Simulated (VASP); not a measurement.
A run of VASP 6.6.1 is set up as follows.

File INCAR:

```
SYSTEM = Al2Si3
PREC = Accurate
ENCUT = 500
EDIFF = 1E-6
ISMEAR = 0
SIGMA = 0.1
LREAL = .False.
LASPH = .True.
NELM = 120
ALGO = Normal
ISIF = 2
LWAVE = .False.
LCHARG = .False.
GGA = PE
NBANDS = 17
GGA_COMPAT = .False.
```

File KPOINTS:

```
regular mesh
0
Gamma
  6 6 6
  0 0 0
```

File POSCAR:

```
Al2Si3
1.0
    1.6775163738      0.9685145300      7.7761393223
   -1.6775163738      0.9685145300      7.7761393223
    0.0000000000     -1.9370290600      7.7761393223
Al Si
2 3
Direct
    0.4000000000      0.4000000000      0.4000000000
    0.6000000000      0.6000000000      0.6000000000
    0.0000000000      0.0000000000      0.0000000000
    0.2095000000      0.2095000000      0.2095000000
    0.7905000000      0.7905000000      0.7905000000
```

Potentials or basis: VASP PAW PBE potentials, release 64 (Al, Si).

Launch:

```bash
$ cat potpaw_PBE.64/Al/POTCAR potpaw_PBE.64/Si/POTCAR > POTCAR
$ mpirun -np 1 vasp_std > vasp.out
```

**Question.** What does it give for the band gap on the k mesh?

**Answer.** Zero (bands 9 and 10 overlap by 4.34 eV).

**Question.** What does it give for the pressure?

**Answer.** 19.8 GPa.

**Question.** Estimate the largest force.

**Answer.** 3.662 eV/Å.

Forces on the atoms (eV/Å):
```
Al   0.000  0.000 -1.302
Al   0.000  0.000  1.302
Si   0.000  0.000  0.000
Si   0.000  0.000 -3.662
Si   0.000  0.000  3.662
```

Caveat: the k points lie up to 0.36 Å⁻¹ apart, too coarse for converged energies and pressures of a metal; forces of over 1 eV/Å act on the atoms, so gaps and moduli don't describe the material at rest.

The PBE single point behind this (5 atoms in its input) took 2.5 min of wall time on one MPI rank of Intel Xeon 8481C. The host was shared with other jobs, which can slow a run.
